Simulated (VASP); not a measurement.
# GaAs (Fm-3m) in VASP: a series of runs

GaAs is run at these levels: PBE, PBEsol-based screened hybrid with 25 % exact exchange; tasks: single point.

All numbers are computed with VASP 6.6.1; they aren't measurements. Logs are shortened: lines on timing, memory, paths and dates and some standing lists are left out, and cuts for length are marked.

## Step 1: The cell of the first run

The structure is cubic, space group Fm-3m (No. 225). Conventional cell: a = 5.463 Å, b = 5.463 Å, c = 5.463 Å, α = 90.00°, β = 90.00°, γ = 90.00°. Ga (site symmetry m-3m) has 6 As at 2.73 Å within 3.6 Å. As (site symmetry m-3m) has 6 Ga at 2.73 Å within 3.6 Å.

## Step 2: Single point, PBE

The input, INCAR:

```
SYSTEM = GaAs
PREC = Accurate
ENCUT = 500
EDIFF = 1E-6
ISMEAR = -1
SIGMA = 0.05
LREAL = .FALSE.
LASPH = .TRUE.
NELM = 120
ALGO = Normal
ISIF = 2
LWAVE = .FALSE.
LCHARG = .FALSE.
GGA = PE
NBANDS = 16
GGA_COMPAT = .FALSE.
```

The input, KPOINTS:

```
regular mesh
0
G
  9 9 9
  0 0 0
```

The input, POSCAR:

```
GaAs
1.0
    0.0000000000      2.7313663052      2.7313663052
    2.7313663052      0.0000000000      2.7313663052
    2.7313663052      2.7313663052      0.0000000000
Ga As
1 1
Direct
    0.0000000000      0.0000000000      0.0000000000
    0.5000000000      0.5000000000      0.5000000000
```

Potentials or basis: VASP PAW PBE potentials, release 64 (Ga_d, As).

Run with:

```sh
$ cat potpaw_PBE.64/Ga_d/POTCAR potpaw_PBE.64/As/POTCAR > POTCAR
$ mpirun -np 1 vasp_std > vasp.out
```

OUTCAR:

```text
SYSTEM = GaAs
   PREC = Accurate
   ENCUT = 500
   EDIFF = 1E-6
   ISMEAR = -1
   LREAL = .FALSE.
   LASPH = .TRUE.
   NELM = 120
   ISIF = 2
   GGA = PE

 ion  position               nearest neighbor table
   1  0.000  0.000  0.000-   2 2.73   2 2.73   2 2.73   2 2.73   2 2.73   2 2.73
   2  0.500  0.500  0.500-   1 2.73   1 2.73   1 2.73   1 2.73   1 2.73   1 2.73

  LATTYP: Found a face centered cubic cell.
 ALAT       =     5.4627326104

  Lattice vectors:

 A1 = (   0.0000000000,   2.7313663052,   2.7313663052)
 A2 = (   2.7313663052,   0.0000000000,   2.7313663052)
 A3 = (   2.7313663052,   2.7313663052,   0.0000000000)

Analysis of symmetry for initial positions (statically):
=====================================================================
 Subroutine PRICEL returns:
 Original cell was already a primitive cell.

 Routine SETGRP: Setting up the symmetry group for a
 face centered cubic supercell.

 Subroutine GETGRP returns: Found 48 space group operations
 (whereof 48 operations were pure point group operations)
 out of a pool of 48 trial point group operations.

The static configuration has the point symmetry O_h .

Analysis of symmetry for dynamics (positions and initial velocities):
=====================================================================
 Subroutine PRICEL returns:
 Original cell was already a primitive cell.

 Routine SETGRP: Setting up the symmetry group for a
 face centered cubic supercell.

 Subroutine GETGRP returns: Found 48 space group operations
 (whereof 48 operations were pure point group operations)
 out of a pool of 48 trial point group operations.

The dynamic configuration has the point symmetry O_h .

 Subroutine INISYM returns: Found 48 space group operations
 (whereof 48 operations are pure point group operations),
 and found     1 'primitive' translations

----------------------------------------------------------------------------------------

                                     Primitive cell

  volume of cell :      40.7540

  direct lattice vectors                    reciprocal lattice vectors
     0.000000000  2.731366305  2.731366305    -0.183058566  0.183058566  0.183058566
     2.731366305  0.000000000  2.731366305     0.183058566 -0.183058566  0.183058566
     2.731366305  2.731366305  0.000000000     0.183058566  0.183058566 -0.183058566

  length of vectors
     3.862735273  3.862735273  3.862735273     0.317066738  0.317066738  0.317066738

  position of ions in fractional coordinates (direct lattice)
     0.000000000  0.000000000  0.000000000
     0.500000000  0.500000000  0.500000000

  ion indices of the primitive-cell ions
   primitive index   ion index
                 1           1
                 2           2

----------------------------------------------------------------------------------------

 KPOINTS: regular mesh

Automatic generation of k-mesh.
 Grid dimensions read from file:
 generate k-points for:    9    9    9

 Generating k-lattice:

  Cartesian coordinates                     Fractional coordinates (reciprocal lattice)
    -0.020339841  0.020339841  0.020339841     0.111111111  0.000000000  0.000000000
     0.020339841 -0.020339841  0.020339841     0.000000000  0.111111111  0.000000000
     0.020339841  0.020339841 -0.020339841     0.000000000  0.000000000  0.111111111

  Length of vectors
     0.035229638  0.035229638  0.035229638

  Shift w.r.t. Gamma in fractional coordinates (k-lattice)
     0.000000000  0.000000000  0.000000000

 Subroutine IBZKPT returns following result:
 ===========================================

 Found     35 irreducible k-points:

 Following reciprocal coordinates:
            Coordinates               Weight
  0.000000  0.000000  0.000000      1.000000
  0.111111  0.000000  0.000000      8.000000
  0.222222  0.000000  0.000000      8.000000
  0.333333  0.000000  0.000000      8.000000
  0.444444  0.000000  0.000000      8.000000
  0.111111  0.111111  0.000000      6.000000
[... 16 lines left out ...]
 -0.333333  0.333333  0.000000     12.000000
  0.444444  0.444444  0.000000      6.000000
 [... further k-points ...]
   k-points           NKPTS =     35   k-points in BZ     NKDIM =     35   number of bands    NBANDS=     16
   number of dos      NEDOS =    301   number of ions     NIONS =      2
   total plane-waves  NPLWV =  21952
   dimension x,y,z NGX =    28 NGY =   28 NGZ =   28
   dimension x,y,z NGXF=    56 NGYF=   56 NGZF=   56
   ions per type =               1   1
   NGX,Y,Z   is equivalent  to a cutoff of  12.05, 12.05, 12.05 a.u.
   NGXF,Y,Z  is equivalent  to a cutoff of  24.10, 24.10, 24.10 a.u.
 SYSTEM =  GaAs
   PREC   = accura    normal or accurate (medium, high low for compatibility)
   ISTART =      0    job   : 0-new  1-cont  2-samecut
   ICHARG =      2    charge: 1-file 2-atom 10-const
   ISPIN  =      1    spin polarized calculation?
   LNONCOLLINEAR =      F non collinear calculations
   LSORBIT =      F    spin-orbit coupling
   LASPH  =      T    aspherical Exc in radial PAW
   ENCUT  =  500.0 eV  36.75 Ry    6.06 a.u.   7.04  7.04  7.04*2*pi/ulx,y,z
   NELM   =    120;   NELMIN=  2; NELMDL= -5     # of ELM steps
   EDIFF  = 0.1E-05   stopping-criterion for ELM
   LREAL  =      F    real-space projection
   EDIFFG = 0.1E-04   stopping-criterion for IOM
   NSW    =      0    number of steps for IOM
   IBRION =     -1    ionic relax: 0-MD 1-quasi-New 2-CG
   NFREE  =      0    steps in history (QN), initial steepest desc. (CG)
   ISIF   =      2    stress and relaxation
   ISYM   =      2    0-nonsym 1-usesym 2-fastsym
   POTIM  = 0.5000    time-step for ionic-motion
   TEBEG  =    0.0;   TEEND  =   0.0 temperature during run
   PSTRESS=    0.0 pullay stress
   NELECT =      18.0000    total number of electrons
   NUPDOWN=      -1.0000    fix difference up-down
   EMIN   =  10.00;   EMAX   =-10.00  energy-range for DOS
   EFERMI =   0.00;   METHOD = LEGACY
   ISMEAR =    -1;   SIGMA  =   0.05  broadening in eV -4-tet -1-fermi 0-gaus
   EFERMI_NEDOS =   21; number of points for ismear=-14 and -15
   IALGO  =     38    algorithm
   IMIX   =      4    mixing-type and parameters
     AMIX     =   0.40;   BMIX     =  1.00
     AMIX_MAG =   1.60;   BMIX_MAG =  1.00
  volume/ion in A,a.u.               =      20.38       137.51
  Fermi-wavevector in a.u.,A,eV,Ry     =   1.246740  2.355996 21.148343  1.554359
  Thomas-Fermi vector in A             =   2.380903
   LORBIT       =      0    0 simple, 1 ext, 2 COOP (PROOUT), +10 PAW based schemes
   GGA     = PE    functional components
   LHFCALC =     F    Hartree Fock is set to
   AEXX    =    0.0000 exact exchange contribution
   IVDW    =     0    specifies the selected vdW correction
   LEPSILON=     F    determine dielectric tensor
   LRPA    =     F    only Hartree local field effects (RPA)
 non-spin polarized calculation
  energy-cutoff  :      500.00
  volume of cell :       40.75
 maximum number of plane-waves:      1044
   NGX = 15   NGY = 15   NGZ = 15

 number of electron      18.0000017 magnetization

 Free energy of the ion-electron system (eV)
  ---------------------------------------------------
  ext. energy  EPLUGINS =         0.00000000
  ---------------------------------------------------
  free energy    TOTEN  =        -7.62500081 eV

  energy without entropy =       -7.61366337  energy(sigma->0) =       -7.61933209

 E-fermi :   4.8100     XC(G=0): -10.4192

 val. band max:        4.8064643413   @ k =   0.3333   0.2222   0.0000
 cond. band min:       4.8381302876   @ k =   0.4444   0.2222   0.0000
 fundamental gap:      0.0316659462
 Fermi energy:         4.8099871997

 k-point     1 :       0.0000    0.0000    0.0000
  band No.  band energies     occupation
      1      -9.8968      2.00000
      2      -9.8968      2.00000
      3      -9.8790      2.00000
      4      -9.8790      2.00000
      5      -9.8790      2.00000
      6      -7.9631      2.00000
[... 8 lines left out ...]
     15      12.2196      0.00000
     16      12.2196      0.00000

 k-point     2 :       0.1111    0.0000    0.0000
  band No.  band energies     occupation
      1      -9.8993      2.00000
      2      -9.8993      2.00000
      3      -9.8792      2.00000
      4      -9.8765      2.00000
      5      -9.8765      2.00000
      6      -7.8071      2.00000
[... 8 lines left out ...]
     15      12.5499      0.00000
     16      12.5499      0.00000

 k-point     3 :       0.2222    0.0000    0.0000
  band No.  band energies     occupation
      1      -9.9066      2.00000
      2      -9.9066      2.00000
      3      -9.8803      2.00000
      4      -9.8691      2.00000
      5      -9.8691      2.00000
      6      -7.3521      2.00000
[... 8 lines left out ...]
     15      13.5753      0.00000
     16      13.5753      0.00000

 k-point     4 :       0.3333    0.0000    0.0000
  band No.  band energies     occupation
      1      -9.9155      2.00000
      2      -9.9155      2.00000
      3      -9.8822      2.00000
      4      -9.8599      2.00000
      5      -9.8599      2.00000
      6      -6.6599      2.00000
[... 8 lines left out ...]
     15      15.1689      0.00000
     16      15.1689      0.00000

 k-point     5 :       0.4444    0.0000    0.0000
  band No.  band energies     occupation
      1      -9.9215      2.00000
      2      -9.9215      2.00000
      3      -9.8837      2.00000
      4      -9.8539      2.00000
      5      -9.8539      2.00000
      6      -5.9737      2.00000
[... 8 lines left out ...]
     15      17.2003      0.00000
     16      17.2003      0.00000

 k-point     6 :       0.1111    0.1111    0.0000
  band No.  band energies     occupation
      1      -9.9061      2.00000
      2      -9.8949      2.00000
      3      -9.8812      2.00000
      4      -9.8750      2.00000
      5      -9.8750      2.00000
      6      -7.7533      2.00000
[... 8 lines left out ...]
     15      13.4284      0.00000
     16      13.4284      0.00000

 k-point     7 :       0.2222    0.1111    0.0000
  band No.  band energies     occupation
      1      -9.9180      2.00000
      2      -9.8970      2.00000
      3      -9.8822      2.00000
      4      -9.8704      2.00000
      5      -9.8682      2.00000
      6      -7.3935      2.00000
[... 8 lines left out ...]
     15      14.1932      0.00000
     16      14.3596      0.00000

 k-point     8 :       0.3333    0.1111    0.0000
  band No.  band energies     occupation
      1      -9.9292      2.00000
      2      -9.9050      2.00000
      3      -9.8819      2.00000
      4      -9.8649      2.00000
      5      -9.8589      2.00000
      6      -6.7710      2.00000
[... 8 lines left out ...]
     15      15.4830      0.00000
     16      15.8818      0.00000

 k-point     9 :       0.4444    0.1111    0.0000
  band No.  band energies     occupation
      1      -9.9351      2.00000
      2      -9.9138      2.00000
      3      -9.8815      2.00000
      4      -9.8594      2.00000
      5      -9.8528      2.00000
      6      -6.0430      2.00000
[... 8 lines left out ...]
     15      17.3083      0.00000
     16      17.8126      0.00000
[... 172 lines left out ...]
 k-point    19 :      -0.2222    0.2222    0.0000
  band No.  band energies     occupation
      1      -9.9286      2.00000
      2      -9.9163      2.00000
      3      -9.8760      2.00000
      4      -9.8636      2.00000
      5      -9.8621      2.00000
      6      -6.4071      2.00000
[... 8 lines left out ...]
     15      14.4680      0.00000
     16      17.4387      0.00000

 k-point    20 :       0.3333    0.3333    0.0000
  band No.  band energies     occupation
      1      -9.9937      2.00000
      2      -9.8930      2.00000
      3      -9.8847      2.00000
      4      -9.8511      2.00000
      5      -9.8511      2.00000
      6      -6.1716      2.00000
[... 8 lines left out ...]
     15      16.8899      0.00000
     16      18.6894      0.00000

 k-point    21 :       0.4444    0.3333    0.0000
  band No.  band energies     occupation
      1     -10.0096      2.00000
      2      -9.8928      2.00000
      3      -9.8867      2.00000
      4      -9.8481      2.00000
      5      -9.8459      2.00000
      6      -5.6054      2.00000
[... 8 lines left out ...]
     15      18.5117      0.00000
     16      19.3362      0.00000

 k-point    22 :      -0.4444    0.3333    0.0000
  band No.  band energies     occupation
      1     -10.0041      2.00000
      2      -9.8948      2.00000
      3      -9.8866      2.00000
      4      -9.8519      2.00000
      5      -9.8453      2.00000
      6      -5.1628      2.00000
[... 8 lines left out ...]
     15      17.7928      0.00000
     16      17.9090      0.00000

 k-point    23 :      -0.3333    0.3333    0.0000
  band No.  band energies     occupation
      1      -9.9806      2.00000
      2      -9.9053      2.00000
      3      -9.8767      2.00000
      4      -9.8606      2.00000
      5      -9.8495      2.00000
      6      -5.2205      2.00000
[... 8 lines left out ...]
     15      16.1927      0.00000
     16      16.6698      0.00000

 k-point    24 :       0.4444    0.4444    0.0000
  band No.  band energies     occupation
      1     -10.0329      2.00000
      2      -9.8971      2.00000
      3      -9.8812      2.00000
      4      -9.8420      2.00000
      5      -9.8420      2.00000
      6      -5.2465      2.00000
[... 8 lines left out ...]
     15      17.8983      0.00000
     16      20.5243      0.00000

 [... further k-points ...]

------------------------ aborting loop because EDIFF is reached ----------------------------------------

  FORCE on cell =-STRESS in cart. coord.  units (eV):
  Direction    XX          YY          ZZ          XY          YZ          ZX
  --------------------------------------------------------------------------------------
  -------------------------------------------------------------------------------------
  Total       -0.6045982     -0.6045982     -0.6045982      0.0000000      0.0000000     -0.0000000
  in kB      -23.7688195    -23.7688195    -23.7688195      0.0000000      0.0000000     -0.0000000
  external PRESSURE =     -23.7688195 kB  Pullay stress =       0.0000000 kB

 VOLUME and BASIS-vectors are now :
 -----------------------------------------------------------------------------
  energy-cutoff  :      500.00
  volume of cell :       40.75
      direct lattice vectors                 reciprocal lattice vectors
     0.000000000  2.731366305  2.731366305    -0.183058566  0.183058566  0.183058566
     2.731366305  0.000000000  2.731366305     0.183058566 -0.183058566  0.183058566
     2.731366305  2.731366305  0.000000000     0.183058566  0.183058566 -0.183058566

 POSITION                                       TOTAL-FORCE (eV/Angst)
 -----------------------------------------------------------------------------------
      0.00000      0.00000      0.00000         0.000000      0.000000      0.000000
      2.73137      2.73137      2.73137         0.000000      0.000000     -0.000000
 -----------------------------------------------------------------------------------
    total drift:                               -0.000000      0.000000      0.000000

  FREE ENERGIE OF THE ION-ELECTRON SYSTEM (eV)
  ---------------------------------------------------
  free  energy   TOTEN  =        -7.6250008140 eV

  energy  without entropy=       -7.6136633694  energy(sigma->0) =       -7.61933209
```

Run time: 16 s. Hardware: 1 thread of AMD EPYC 7R13 (Zen 3), shared host; peak memory 0.14 GiB.

What came out:

| Item | Value |
| --- | --- |
| Free energy | -7.6250 eV |
| Pressure | -2.4 GPa |
| Band gap on the k mesh | zero (bands 9 and 10 overlap by 2.87 eV) |

## Step 3: Single point, PBE

This run uses another cell than the first one, of 20.77 Å³/atom.

The input, INCAR:

```
PREC     = Accurate       # precision mode
ENCUT    = 500            # plane-wave cutoff, eV
EDIFF    = 1E-6           # SCF threshold, eV
ISMEAR   = -1             # smearing method
SIGMA    = 0.05           # smearing width, eV
LREAL    = False          # projectors in reciprocal space
LASPH    = True           # aspherical terms in the spheres
NELM     = 120            # most SCF steps
ALGO     = Normal         # electronic algorithm
ISIF     = 2              # what is computed and relaxed
LWAVE    = False          # write WAVECAR
LCHARG   = True           # write CHGCAR
GGA      = PE             # functional
LELF     = True           # ELF
LVHAR    = True         
NBANDS   = 16             # bands
GGA_COMPAT= False
```

The input, KPOINTS:

```
Automatic mesh
0
Gamma
  9 9 9
```

The input, POSCAR:

```
GaAs
1.0
    0.0000000000      2.7487640118      2.7487640118
    2.7487640118      0.0000000000      2.7487640118
    2.7487640118      2.7487640118      0.0000000000
Ga As
1 1
Direct
    0.0000000000      0.0000000000      0.0000000000
    0.5000000000      0.5000000000      0.5000000000
```

Potentials or basis: VASP PAW PBE potentials, release 64 (Ga_d, As).

Run with:

```sh
$ cat potpaw_PBE.64/Ga_d/POTCAR potpaw_PBE.64/As/POTCAR > POTCAR
$ mpirun -np 1 vasp_std > vasp.out
```

Wall time 18 s (1 thread of AMD EPYC 7R13 (Zen 3), shared host); peak memory 0.14 GiB.

The run converged. Its results:

- Free energy: -7.6108 eV
- Pressure: -3.5 GPa
- Band gap on the k mesh: zero (bands 9 and 10 overlap by 2.80 eV)

Levels at points of the mesh, in eV from the Fermi level:
| k point | band 5 | band 6 | band 7 | band 8 | band 9 | band 10 | band 11 | band 12 | band 13 | band 14 |
| --- | --- | --- | --- | --- | --- | --- | --- | --- | --- | --- |
| (0.00, 0.00, 0.00) | -14.67 | -12.63 | -0.59 | 0.06 | 0.06 | 0.06 | 7.31 | 7.31 | 7.31 | 7.32 |

Caveat: the cell stands under tension.

(Part 1 of 2 ends here.)

The gap in the log of VASP goes by the Fermi energy; the results here count the filled bands.